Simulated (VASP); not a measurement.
# AlGa3Sb2 in VASP: a series of runs

Runs on AlGa3Sb2. Level: PBE. Tasks: single point.

Program: VASP 6.6.1. These are calculated values, not measurements. Logs are shortened: lines on timing, memory, paths and dates and some standing lists are left out, and cuts for length are marked.

**1. The cell of the first run**

The typed cell holds 6 atoms: a = 5.492 Å, b = 5.492 Å, c = 7.970 Å, α = 90.00°, β = 90.00°, γ = 120.00°.

The cell was generated, and may not be a known phase.

**2. Single point, PBE**

File INCAR:

```
PREC     = Accurate       # precision mode
ENCUT    = 500            # plane-wave cutoff, eV
EDIFF    = 1E-6           # SCF threshold, eV
ISMEAR   = 0              # smearing method
SIGMA    = 0.2            # smearing width, eV
LREAL    = F              # projectors in reciprocal space
LASPH    = T              # aspherical terms in the spheres
NELM     = 120            # most SCF steps
ALGO     = Normal         # electronic algorithm
ISIF     = 2              # what is computed and relaxed
LWAVE    = F              # write WAVECAR
LCHARG   = F              # write CHGCAR
GGA      = PE             # functional
NBANDS   = 35             # bands
GGA_COMPAT= F
```

File KPOINTS:

```
regular mesh
0
Gamma
  4 4 3
```

File POSCAR:

```
AlGa3Sb2
1.0
    5.4924880082      0.0000000000      0.0000000000
   -2.7462440041      4.7566341451      0.0000000000
    0.0000000000      0.0000000000      7.9702762601
Al Ga Sb
1 3 2
Direct
    0.0000000000      0.0000000000      0.0000000000
    0.5003693078      0.0000000000      0.0000000000
    0.0000000000      0.5003693078      0.0000000000
    0.4996306922      0.4996306922      0.0000000000
    0.0000000000      0.0000000000      0.6653442822
    0.0000000000      0.0000000000      0.3346557178
```

Potentials or basis: VASP PAW PBE potentials, release 64 (Al, Ga_d, Sb).

Command:

```bash
> cat potpaw_PBE.64/Al/POTCAR potpaw_PBE.64/Ga_d/POTCAR potpaw_PBE.64/Sb/POTCAR > POTCAR
> mpirun -np 1 vasp_std > vasp.out
```

OUTCAR:

```text
PREC = Accurate
   ENCUT = 500
   EDIFF = 1E-6
   ISMEAR = 0
   LREAL = F
   LASPH = T
   NELM = 120
   ISIF = 2
   GGA = PE

 ion  position               nearest neighbor table
   1  0.000  0.000  0.000-   5 2.67   6 2.67   2 2.74   3 2.74   4 2.74   2 2.75   3 2.75   4 2.75

   2  0.500  0.000  0.000-   1 2.74   4 2.75   3 2.75   4 2.75   3 2.75   1 2.75
   3  0.000  0.500  0.000-   1 2.74   4 2.75   4 2.75   2 2.75   2 2.75   1 2.75
   4  0.500  0.500  0.000-   1 2.74   3 2.75   3 2.75   2 2.75   2 2.75   1 2.75
   5  0.000  0.000  0.665-   6 2.64   1 2.67
   6  0.000  0.000  0.335-   5 2.64   1 2.67

  LATTYP: Found a hexagonal cell.
 ALAT       =     5.4924880082
 C/A-ratio  =     1.4511231064

  Lattice vectors:

 A1 = (   5.4924880082,   0.0000000000,   0.0000000000)
 A2 = (  -2.7462440041,   4.7566341451,   0.0000000000)
 A3 = (   0.0000000000,   0.0000000000,   7.9702762601)

Analysis of symmetry for initial positions (statically):
=====================================================================
 Subroutine PRICEL returns:
 Original cell was already a primitive cell.

 Routine SETGRP: Setting up the symmetry group for a
 hexagonal supercell.

 Subroutine GETGRP returns: Found 12 space group operations
 (whereof 12 operations were pure point group operations)
 out of a pool of 24 trial point group operations.

The static configuration has the point symmetry D_3h.

Analysis of symmetry for dynamics (positions and initial velocities):
=====================================================================
 Subroutine PRICEL returns:
 Original cell was already a primitive cell.

 Routine SETGRP: Setting up the symmetry group for a
 hexagonal supercell.

 Subroutine GETGRP returns: Found 12 space group operations
 (whereof 12 operations were pure point group operations)
 out of a pool of 24 trial point group operations.

The dynamic configuration has the point symmetry D_3h.

 Subroutine INISYM returns: Found 12 space group operations
 (whereof 12 operations are pure point group operations),
 and found     1 'primitive' translations

----------------------------------------------------------------------------------------

                                     Primitive cell

  volume of cell :     208.2295

  direct lattice vectors                    reciprocal lattice vectors
     5.492488008  0.000000000  0.000000000     0.182066852  0.105116346  0.000000000
    -2.746244004  4.756634145  0.000000000     0.000000000  0.210232692  0.000000000
     0.000000000  0.000000000  7.970276260     0.000000000  0.000000000  0.125466165

  length of vectors
     5.492488008  5.492488008  7.970276260     0.210232692  0.210232692  0.125466165

  position of ions in fractional coordinates (direct lattice)
     0.000000000  0.000000000  0.000000000
     0.500369308  0.000000000  0.000000000
     0.000000000  0.500369308  0.000000000
     0.499630692  0.499630692  0.000000000
     0.000000000  0.000000000  0.665344282
     0.000000000  0.000000000  0.334655718

  ion indices of the primitive-cell ions
   primitive index   ion index
                 1           1
                 2           2
                 3           3
                 4           4
                 5           5
                 6           6

----------------------------------------------------------------------------------------

 KPOINTS: regular mesh

Automatic generation of k-mesh.
 Grid dimensions read from file:
 generate k-points for:    4    4    3

 Generating k-lattice:

  Cartesian coordinates                     Fractional coordinates (reciprocal lattice)
     0.045516713  0.026279086  0.000000000     0.250000000  0.000000000  0.000000000
     0.000000000  0.052558173  0.000000000     0.000000000  0.250000000  0.000000000
     0.000000000  0.000000000  0.041822055     0.000000000  0.000000000  0.333333333

  Length of vectors
     0.052558173  0.052558173  0.041822055

  Shift w.r.t. Gamma in fractional coordinates (k-lattice)
     0.000000000  0.000000000  0.000000000

 Subroutine IBZKPT returns following result:
 ===========================================

 Found      8 irreducible k-points:

 Following reciprocal coordinates:
            Coordinates               Weight
  0.000000  0.000000  0.000000      1.000000
  0.250000 -0.000000  0.000000      6.000000
  0.500000 -0.000000  0.000000      3.000000
  0.250000  0.250000  0.000000      6.000000
  0.000000  0.000000  0.333333      2.000000
  0.250000 -0.000000  0.333333     12.000000
  0.500000 -0.000000  0.333333      6.000000
  0.250000  0.250000  0.333333     12.000000
   k-points           NKPTS =      8   k-points in BZ     NKDIM =      8   number of bands    NBANDS=     35
   number of dos      NEDOS =    301   number of ions     NIONS =      6
   total plane-waves  NPLWV =  96000
   dimension x,y,z NGX =    40 NGY =   40 NGZ =   60
   dimension x,y,z NGXF=    80 NGYF=   80 NGZF=  120
   ions per type =               1   3   2
   NGX,Y,Z   is equivalent  to a cutoff of  12.11, 12.11, 12.51 a.u.
   NGXF,Y,Z  is equivalent  to a cutoff of  24.21, 24.21, 25.03 a.u.
 SYSTEM =  unknown system
   PREC   = accura    normal or accurate (medium, high low for compatibility)
   ISTART =      0    job   : 0-new  1-cont  2-samecut
   ICHARG =      2    charge: 1-file 2-atom 10-const
   ISPIN  =      1    spin polarized calculation?
   LNONCOLLINEAR =      F non collinear calculations
   LSORBIT =      F    spin-orbit coupling
   LASPH  =      T    aspherical Exc in radial PAW
   ENCUT  =  500.0 eV  36.75 Ry    6.06 a.u.  10.01 10.01 14.53*2*pi/ulx,y,z
   NELM   =    120;   NELMIN=  2; NELMDL= -5     # of ELM steps
   EDIFF  = 0.1E-05   stopping-criterion for ELM
   LREAL  =      F    real-space projection
   EDIFFG = 0.1E-04   stopping-criterion for IOM
   NSW    =      0    number of steps for IOM
   IBRION =     -1    ionic relax: 0-MD 1-quasi-New 2-CG
   NFREE  =      0    steps in history (QN), initial steepest desc. (CG)
   ISIF   =      2    stress and relaxation
   ISYM   =      2    0-nonsym 1-usesym 2-fastsym
   POTIM  = 0.5000    time-step for ionic-motion
   TEBEG  =    0.0;   TEEND  =   0.0 temperature during run
   PSTRESS=    0.0 pullay stress
   NELECT =      52.0000    total number of electrons
   NUPDOWN=      -1.0000    fix difference up-down
   EMIN   =  10.00;   EMAX   =-10.00  energy-range for DOS
   EFERMI =   0.00;   METHOD = LEGACY
   ISMEAR =     0;   SIGMA  =   0.20  broadening in eV -4-tet -1-fermi 0-gaus
   EFERMI_NEDOS =   21; number of points for ismear=-14 and -15
   IALGO  =     38    algorithm
   IMIX   =      4    mixing-type and parameters
     AMIX     =   0.40;   BMIX     =  1.00
     AMIX_MAG =   1.60;   BMIX_MAG =  1.00
  volume/ion in A,a.u.               =      34.70       234.20
  Fermi-wavevector in a.u.,A,eV,Ry     =   1.030928  1.948172 14.460456  1.062814
  Thomas-Fermi vector in A             =   2.165051
   LORBIT       =      0    0 simple, 1 ext, 2 COOP (PROOUT), +10 PAW based schemes
   GGA     = PE    functional components
   LHFCALC =     F    Hartree Fock is set to
   AEXX    =    0.0000 exact exchange contribution
   IVDW    =     0    specifies the selected vdW correction
   LEPSILON=     F    determine dielectric tensor
   LRPA    =     F    only Hartree local field effects (RPA)
 non-spin polarized calculation
 Gauss-broadening in eV      SIGMA  =   0.20
  energy-cutoff  :      500.00
  volume of cell :      208.23
 maximum number of plane-waves:      5297
   NGX = 21   NGY = 21   NGZ = 29

 number of electron      52.0000044 magnetization

 Free energy of the ion-electron system (eV)
  ---------------------------------------------------
  ext. energy  EPLUGINS =         0.00000000
  ---------------------------------------------------
  free energy    TOTEN  =       -17.98138746 eV

  energy without entropy =      -17.90824447  energy(sigma->0) =      -17.94481596

 E-fermi :   2.4904     XC(G=0):  -7.8475

 val. band max:        2.4069686527   @ k =   0.2500   0.2500   0.0000
 cond. band min:       2.6281855174   @ k =   0.2500  -0.0000   0.0000
 fundamental gap:      0.2212168646
 Fermi energy:         2.4903523616

 k-point     1 :       0.0000    0.0000    0.0000
  band No.  band energies     occupation
      1     -12.7644      2.00000
      2     -12.6634      2.00000
      3     -12.6634      2.00000
      4     -12.6116      2.00000
      5     -12.5870      2.00000
      6     -12.5220      2.00000
[... 27 lines left out ...]
     34       6.1650      0.00000
     35       8.7648      0.00000

 k-point     2 :       0.2500   -0.0000    0.0000
  band No.  band energies     occupation
      1     -12.7172      2.00000
      2     -12.6439      2.00000
      3     -12.6037      2.00000
      4     -12.5886      2.00000
      5     -12.5614      2.00000
      6     -12.5184      2.00000
[... 27 lines left out ...]
     34       6.9651      0.00000
     35       8.0681      0.00000

 k-point     3 :       0.5000   -0.0000    0.0000
  band No.  band energies     occupation
      1     -12.6834      2.00000
      2     -12.5620      2.00000
      3     -12.5594      2.00000
      4     -12.5112      2.00000
      5     -12.4967      2.00000
      6     -12.4836      2.00000
[... 27 lines left out ...]
     34       6.8797      0.00000
     35       7.0052      0.00000

 k-point     4 :       0.2500    0.2500    0.0000
  band No.  band energies     occupation
      1     -12.6424      2.00000
      2     -12.6174      2.00000
      3     -12.5531      2.00000
      4     -12.5356      2.00000
      5     -12.5153      2.00000
      6     -12.4963      2.00000
[... 27 lines left out ...]
     34       6.5033      0.00000
     35       7.9104      0.00000

 k-point     5 :       0.0000    0.0000    0.3333
  band No.  band energies     occupation
      1     -12.7643      2.00000
      2     -12.6634      2.00000
      3     -12.6634      2.00000
      4     -12.6116      2.00000
      5     -12.5870      2.00000
      6     -12.5220      2.00000
[... 27 lines left out ...]
     34       7.2471      0.00000
     35       8.2150      0.00000

 k-point     6 :       0.2500   -0.0000    0.3333
  band No.  band energies     occupation
      1     -12.7172      2.00000
      2     -12.6439      2.00000
      3     -12.6037      2.00000
      4     -12.5886      2.00000
      5     -12.5614      2.00000
      6     -12.5185      2.00000
[... 27 lines left out ...]
     34       7.4320      0.00000
     35       7.8928      0.00000

 k-point     7 :       0.5000   -0.0000    0.3333
  band No.  band energies     occupation
      1     -12.6834      2.00000
      2     -12.5620      2.00000
      3     -12.5594      2.00000
      4     -12.5112      2.00000
      5     -12.4967      2.00000
      6     -12.4837      2.00000
[... 27 lines left out ...]
     34       6.3269      0.00000
     35       7.5900      0.00000

 k-point     8 :       0.2500    0.2500    0.3333
  band No.  band energies     occupation
      1     -12.6424      2.00000
      2     -12.6174      2.00000
      3     -12.5531      2.00000
      4     -12.5356      2.00000
      5     -12.5153      2.00000
      6     -12.4963      2.00000
[... 27 lines left out ...]
     34       6.8257      0.00000
     35       7.6259      0.00000

------------------------ aborting loop because EDIFF is reached ----------------------------------------

  FORCE on cell =-STRESS in cart. coord.  units (eV):
  Direction    XX          YY          ZZ          XY          YZ          ZX
  --------------------------------------------------------------------------------------
  -------------------------------------------------------------------------------------
  Total        0.2293162      0.2293162      1.0083690      0.0000000      0.0000000      0.0000000
  in kB        1.7644247      1.7644247      7.7586799      0.0000000      0.0000000      0.0000000
  external PRESSURE =       3.7625098 kB  Pullay stress =       0.0000000 kB

 VOLUME and BASIS-vectors are now :
 -----------------------------------------------------------------------------
  energy-cutoff  :      500.00
  volume of cell :      208.23
      direct lattice vectors                 reciprocal lattice vectors
     5.492488008  0.000000000  0.000000000     0.182066852  0.105116346  0.000000000
    -2.746244004  4.756634145  0.000000000     0.000000000  0.210232692  0.000000000
     0.000000000  0.000000000  7.970276260     0.000000000  0.000000000  0.125466165

 POSITION                                       TOTAL-FORCE (eV/Angst)
 -----------------------------------------------------------------------------------
      0.00000      0.00000      0.00000        -0.000000      0.000000      0.000000
      2.74827      0.00000      0.00000        -0.004309      0.000000      0.000000
     -1.37414      2.38007      0.00000         0.002154     -0.003732      0.000000
      1.37211      2.37656      0.00000         0.002154      0.003732      0.000000
      0.00000      0.00000      5.30298        -0.000000      0.000000     -0.022293
      0.00000      0.00000      2.66730        -0.000000      0.000000      0.022293
 -----------------------------------------------------------------------------------
    total drift:                               -0.000000     -0.000001      0.000000

  FREE ENERGIE OF THE ION-ELECTRON SYSTEM (eV)
  ---------------------------------------------------
  free  energy   TOTEN  =       -17.9813874585 eV

  energy  without entropy=      -17.9082444699  energy(sigma->0) =      -17.94481596
```

It took 62 s on 1 thread of Intel Xeon 8481C, shared host; peak memory 0.31 GiB.

Results:

| Property | Result |
| --- | --- |
| Free energy | -17.9814 eV |
| Pressure | 0.4 GPa |
| Largest force | 0.022 eV/Å |
| Band gap on the k mesh | zero (bands 26 and 27 overlap by 1.70 eV) |

Forces in eV/Å, atoms in the order of the input:
```
Al   0.000  0.000  0.000
Ga  -0.004  0.000  0.000
Ga   0.002 -0.004  0.000
Ga   0.002  0.004  0.000
Sb   0.000  0.000 -0.022
Sb   0.000  0.000  0.022
```

Stress tensor (GPa, compression positive):
```
0.18 0.00 0.00
0.00 0.18 0.00
0.00 0.00 0.78
```

Caveat: spin-orbit coupling is left out, which moves the levels of the heavy elements.

**3. Single point, PBE**

This run uses another cell than the first one, of 39.94 Å³/atom.

File INCAR:

```
SYSTEM = AlGa3Sb2
  PREC = Accurate
  ENCUT = 500
  EDIFF = 1E-6
  ISMEAR = 0
  SIGMA = 0.2
  LREAL = .FALSE.
  LASPH = .TRUE.
  NELM = 120
  ALGO = Normal
  ISIF = 2
  LWAVE = .FALSE.
  LCHARG = .FALSE.
  GGA = PE
  NBANDS = 35
  GGA_COMPAT = .FALSE.
```

File KPOINTS:

```
Automatic mesh
0
G
  4 4 2
  0 0 0
```

File POSCAR:

```
AlGa3Sb2
1.0
    5.2155540183     -0.0000000033      0.0000000000
   -2.6077770063      4.5168022763      0.0000000000
    0.0000000000      0.0000000000     10.1712696870
Al Ga Sb
1 3 2
Direct
    0.0000000000      0.0000000000      0.5000000000
    0.0000000000      0.0000000000      0.7567796179
    0.0000000000      0.0000000000      0.2432203821
    0.0000000000      0.0000000000      0.0000000000
    0.3333333333      0.6666666667      0.0000000000
    0.6666666667      0.3333333333      0.0000000000
```

Potentials or basis: VASP PAW PBE potentials, release 64 (Al, Ga_d, Sb).

Command:

```bash
> cat potpaw_PBE.64/Al/POTCAR potpaw_PBE.64/Ga_d/POTCAR potpaw_PBE.64/Sb/POTCAR > POTCAR
> mpirun -np 1 vasp_std > vasp.out
```

Wall time 2 min (1 thread of Intel Xeon (Emerald Rapids), shared host); peak memory 0.37 GiB.

It converged, with:

| Property | Result |
| --- | --- |
| Free energy | -16.4612 eV |
| Pressure | 0.4 GPa |
| Largest force | 0.018 eV/Å |
| Band gap on the k mesh | zero (bands 26 and 27 overlap by 0.82 eV) |

Forces on the atoms (eV/Å):
```
Al   0.000  0.000  0.000
Ga   0.000  0.000 -0.018
Ga   0.000  0.000  0.018
Ga   0.000  0.000  0.000
Sb   0.000  0.000  0.000
Sb   0.000  0.000  0.000
```

Levels at points of the mesh, in eV from the Fermi level:
```
           k point  band 23  band 24  band 25  band 26  band 27  band 28  band 29  band 30
(0.00, 0.00, 0.00)    -2.83    -2.20    -2.20    -1.47    -0.24     1.15     1.15     1.36
(0.50, 0.00, 0.00)    -1.89    -1.69    -0.80    -0.14     0.59     1.02     1.22     1.49
(0.00, 0.00, 0.50)    -3.13    -2.19    -2.19    -1.18     0.77     0.77     1.35     1.40
(0.50, 0.00, 0.50)    -2.46    -0.33    -0.21     0.31     0.32     0.43     1.67     1.70
```

Caveat: spin-orbit coupling is left out, which moves the levels of the heavy elements.

The gap in the log of VASP goes by the Fermi energy; the results here count the filled bands.